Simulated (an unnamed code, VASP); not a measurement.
**Two plane-wave programs on As**

```
As
1.0
     1.82364   -5.54408    0.00000
     1.82364    5.54408    0.00000
     0.00000    0.00000    4.62502
As
4
Direct
  0.10748 0.89252 0.07000
  0.60748 0.39252 0.43000
  0.89252 0.10748 0.93000
  0.39252 0.60748 0.57000
```

Alike in both runs: functional r2SCAN; dispersion D3(BJ); k mesh 12 × 12 × 10; occupations gaussian, width 0.1 eV; no spin polarisation.

The unnamed code relaxed the structure, and its values are those at the end. VASP's run is a single point on that final structure, the one shown.

|  | VASP | unnamed code |
| --- | --- | --- |
| version | VASP 6.6.1 | unnamed code |
| potentials or method | VASP PAW PBE potentials, release 64 (As) | scalar-relativistic, plane waves, PAW |
| plane-wave cutoff (eV) | 520 | 500 |
| valence electrons in the cell | 20 | 60 |

```tsv
	VASP	unnamed code	unnamed code less VASP
gap on the k mesh at the Fermi level (eV)	0.04	0.04	+0.004
least direct gap on the mesh (eV)	0.04	0.04	+0.004
pressure (GPa)	0.1	0.0	-0.13
rms of the force components (eV/Å)	0.023	0.001	-0.0221
```

VASP's potentials were made for PBE, not for r2SCAN. VASP's potentials hold 20 valence electrons a cell and the unnamed code's 60, so a difference there can come from the potentials and not from the codes. The unnamed code's warnings: dispersion damping borrowed.

Time and hardware:

- unnamed code: 35 s of wall time on 4 threads of an Intel Xeon Platinum 8488C (Sapphire Rapids), started by `dft run input.yaml --threads 4 --pin off --max-ram 10240MiB --backend cpu --events-out ev --progress --plain --runs-dir out`.

Each run was timed once on a host shared with other jobs, which can slow it. The unnamed code's time covers its whole relaxation, of 2 steps. The unnamed code was a development build. These times show the scale of the cost.
